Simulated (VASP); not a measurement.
Here is a VASP 6.6.1 calculation.

The input INCAR:

```
PREC     = Accurate       # precision mode
ENCUT    = 400            # plane-wave cutoff, eV
EDIFF    = 1E-6           # SCF threshold, eV
ISMEAR   = 0              # smearing method
SIGMA    = 0.005          # smearing width, eV
LREAL    = F              # projectors in reciprocal space
LASPH    = T              # aspherical terms in the spheres
NELM     = 120            # most SCF steps
ALGO     = Normal         # electronic algorithm
ISIF     = 2              # what is computed and relaxed
LWAVE    = F              # write WAVECAR
LCHARG   = F              # write CHGCAR
GGA      = PE             # functional
ISYM     = 0            
NBANDS   = 12             # bands
GGA_COMPAT= F            
NELMDL   = -8
```

KPOINTS

```
regular mesh
0
Gamma
  1 1 1
```

File POSCAR:

```
Zn
1.0
   15.0000000000      0.0000000000      0.0000000000
    0.0000000000     15.5000000000      0.0000000000
    0.0000000000      0.0000000000     16.0000000000
Zn
1
Direct
    0.5000000000      0.5000000000      0.5000000000
```

Potentials or basis: VASP PAW PBE potentials, release 64 (Zn).

Run with:

```console
$ cat potpaw_PBE.64/Zn/POTCAR > POTCAR
$ mpirun -np 1 vasp_gam > vasp.out
```

**Question.** Predict the gap between the frontier levels.

**Answer.** 4.87 eV.

The PBE single point behind this needed 80 s of wall time on one MPI rank of Intel Xeon Platinum 8488C (Sapphire Rapids). The host was shared, so the time is rough.
